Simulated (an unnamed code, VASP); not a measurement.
SiC20: VASP beside the unnamed code

```xyz
21
Lattice="4.9301 0.0000 0.0000 -1.2325 7.0737 0.0000 0.0000 0.0000 22.1294" Properties=species:S:1:pos:R:3 pbc="T T T"
C     1.2325    3.8429    4.0000
C     3.6975    3.8429    4.0000
C     1.2325    0.6282    5.0176
C     3.6975    0.6282    5.0176
C     1.2325    4.2724    5.3568
C     3.6975    4.2724    5.3568
C     0.0000    0.8429    5.6960
C     2.4650    0.8429    5.6960
C     0.0000    4.4872    6.0352
C     2.4650    4.4872    6.0352
C     0.0000    1.3046    7.0794
C     2.4650    1.3046    7.0794
C     0.0000    4.3506    7.4535
C     2.4650    4.3506    7.4535
C     1.2325    1.6546    7.7024
C     3.6975    1.6546    7.7024
C     1.2325    3.9063    8.0329
C     3.6975    3.9063    8.0329
C     1.2325    2.6753    8.7294
C     3.6975    2.6753    8.7294
Si    1.8488    6.2121   11.8294
```

Alike in both runs: task single point; functional PBE; dispersion D3(BJ); k mesh 6 × 4 × 1; occupations gaussian, width 0.1 eV; no spin polarisation.

|  | VASP | unnamed code |
| --- | --- | --- |
| version | VASP 6.6.1 | unnamed code |
| potentials or method | VASP PAW PBE potentials, release 64 (C, Si) | scalar-relativistic, plane waves, PAW |
| plane-wave cutoff (eV) | 520 | 420 |
| valence electrons in the cell | 84 | 84 |

The unnamed code gave:

- gap on the k mesh at the Fermi level (eV): none
- rms of the force components (eV/Å): 0.747
- work function, face that differs most (eV): 7.31

Task: Which values does VASP return?

Result: gap on the k mesh at the Fermi level (eV): none; rms of the force components (eV/Å): 0.736; work function, face that differs most (eV): 7.31.

Atom by atom the forces differ by 0.020 eV/Å (rms over components). A gap of «none» marks a metal or a gap that the smearing closes. The unnamed code's warnings: vacuum below fermi.

Time and hardware:

- unnamed code: 45 s of wall time on 4 threads of an Intel Xeon Platinum 8488C (Sapphire Rapids), started by `dft run input.yaml --threads 4 --pin off --max-ram 12288MiB --backend cpu --events-out ev --progress --plain --runs-dir out`.

Each time is that of a single run on a host shared with other jobs, which can slow it. A time includes anything else that the run computed. The unnamed code was a development build. These times show the scale of the cost.
